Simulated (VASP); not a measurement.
A run of VASP 6.6.1:

INCAR

```
PREC = Accurate
ENCUT = 520
EDIFF = 1E-6
ISMEAR = -1
SIGMA = 0.01
LREAL = Auto
LASPH = True
NELM = 120
ALGO = Normal
ISIF = 2
LWAVE = False
LCHARG = False
GGA = PE
NELECT = 520.0
NBANDS = 330
GGA_COMPAT = False
ISYM = -1
```

The input KPOINTS:

```
explicit points
1
Reciprocal
  0.25000000   0.25000000   0.25000000 1
```

File POSCAR:

```
Mg64O64F
1.0
    0.0000000000      8.5087624600      8.5087624600
    8.5087624600      0.0000000000      8.5087624600
    8.5087624600      8.5087624600      0.0000000000
Mg O F
64 64 1
Direct
    0.0006086000      0.0035459400     -0.0007704200
    0.0005884300      0.0036540000      0.2464098600
   -0.0003018200      0.0023355300      0.4969235400
   -0.0002986200      0.0025319600      0.7510435700
    0.0023316500      0.2553910200     -0.0039264100
    0.0010959900      0.2524148400      0.2477210500
[... 121 lines left out ...]
    0.8692938400      0.8811264300      0.8774416400
    0.1255361200      0.6248294800      0.7479782100
```

Potentials or basis: VASP PAW PBE potentials, release 64 (Mg, O, F).

Launch:

```bash
$ cat potpaw_PBE.64/Mg/POTCAR potpaw_PBE.64/O/POTCAR potpaw_PBE.64/F/POTCAR > POTCAR
$ mpirun -np 1 vasp_std > vasp.out
```

Hardware: 1 thread of Intel(R) Xeon(R) 6975P-C (Granite Rapids), on a shared host.

Q: How long does it take, and how much memory?

A: Run time: 18 min on 1 thread of Intel(R) Xeon(R) 6975P-C (Granite Rapids), with other jobs on the host, peak memory 1.4 GiB. Counts: scf iterations 18, k points 1.
